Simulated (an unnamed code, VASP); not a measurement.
**One calculation of SiO2, two programs**

```
CELL_PARAMETERS angstrom
-4.45533 4.45533 2.60736
4.45533 -4.45533 2.60736
4.20832 4.70234 -2.46281
ATOMIC_POSITIONS crystal
Si 0.17240 0.18768 0.35388
Si 0.83035 0.18413 0.01527
Si 0.16965 0.81587 0.98473
Si 0.82760 0.81232 0.64612
O 0.50000 0.50000 0.50000
O 0.00000 0.50000 0.00000
O 0.50000 0.00000 0.00000
O 0.00000 0.00000 0.50000
O 0.00180 0.23862 0.23666
O 0.81824 0.99672 0.82154
O 0.18176 0.00328 0.17846
O 0.99820 0.76138 0.76334
```

Alike in both runs: task single point; functional LDA; k mesh 6 × 6 × 6; occupations gaussian, width 0.02 eV; no spin polarisation.

|  | VASP | unnamed code |
| --- | --- | --- |
| version | VASP 6.6.1 | unnamed code |
| potentials or method | VASP PAW LDA potentials, release 64 (Si, O), cutoff 520 eV | scalar-relativistic, plane waves, PAW |
| valence electrons in the cell | 64 | 64 |

```tsv
	VASP	unnamed code	unnamed code less VASP
gap on the k mesh at the Fermi level (eV)	5.30	5.31	+0.004
least direct gap on the mesh (eV)	5.32	5.32	+0.004
pressure (GPa)	-1.3	-1.7	-0.43
traceless stress, the component that is largest in VASP (GPa)	-1.23	-1.28	-0.045
rms of the force components (eV/Å)	0.010	0.000	-0.0098
```

LDA's correlation is that of Perdew and Zunger in VASP and of Perdew and Wang (1992) in the unnamed code. Atom by atom the forces differ by 0.011 eV/Å (rms over components).

Time and hardware:

- unnamed code: 49 s of wall time on 2 threads of an Intel Xeon Platinum 8488C (Sapphire Rapids), started by `dft run input.yaml --threads 2 --pin off --max-ram 5120MiB --backend cpu --events-out ev --progress --plain --runs-dir out`.

Each run was timed once on a host shared with other jobs, which can slow it. A run may also have computed things that aren't shown. The unnamed code was a development build. These times show the scale of the cost.
